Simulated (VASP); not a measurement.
A run of VASP 6.6.1 is set up as follows.

The input INCAR:

```
  PREC = Accurate
  ENCUT = 750
  EDIFF = 1E-8
  ISMEAR = 1
  SIGMA = 0.1
  LREAL = F
  LASPH = T
  NELM = 120
  ALGO = Normal
  ISIF = 2
  LWAVE = F
  LCHARG = F
  GGA = RE
  IVDW = 12
  IBRION = 6
  NFREE = 2
  POTIM = 0.015
  NSW = 1
  GGA_COMPAT = F
```

File KPOINTS:

```
regular mesh
0
Gamma
  3 3 3
```

POSCAR

```
LiCl
1.0
    0.0000000000      2.5647700000      2.5647700000
    2.5647700000      0.0000000000      2.5647700000
    2.5647700000      2.5647700000      0.0000000000
Li Cl
1 1
Direct
    0.0000000000      0.0000000000      0.0000000000
    0.5000000000      0.5000000000      0.5000000000
```

Potentials or basis: VASP PAW PBE potentials, release 64 (Li_sv, Cl).

The run is started by

```bash
$ cat potpaw_PBE.64/Li_sv/POTCAR potpaw_PBE.64/Cl/POTCAR > POTCAR
$ mpirun -np 1 vasp_std > vasp.out
```

Task: Predict the highest phonon frequency at Γ, LO-TO splitting left out.

Result: 176 cm⁻¹.

Task: What does it give for the dispersion energy per atom?

Result: -0.447 eV.

Phonon frequencies in cm⁻¹ (negative: imaginary):
| q point | frequencies |
| --- | --- |
| (0.000, 0.000, 0.000) | -1 -1 -1 176 176 176 |

Caveat: the k points lie up to 0.71 Å⁻¹ apart; the cell stands under pressure or tension, which shifts response properties.

The revPBE+D3(BJ) phonon run behind this took 20 s of wall time on one MPI rank of Intel Xeon 8481C. The host was shared, so the time is rough.
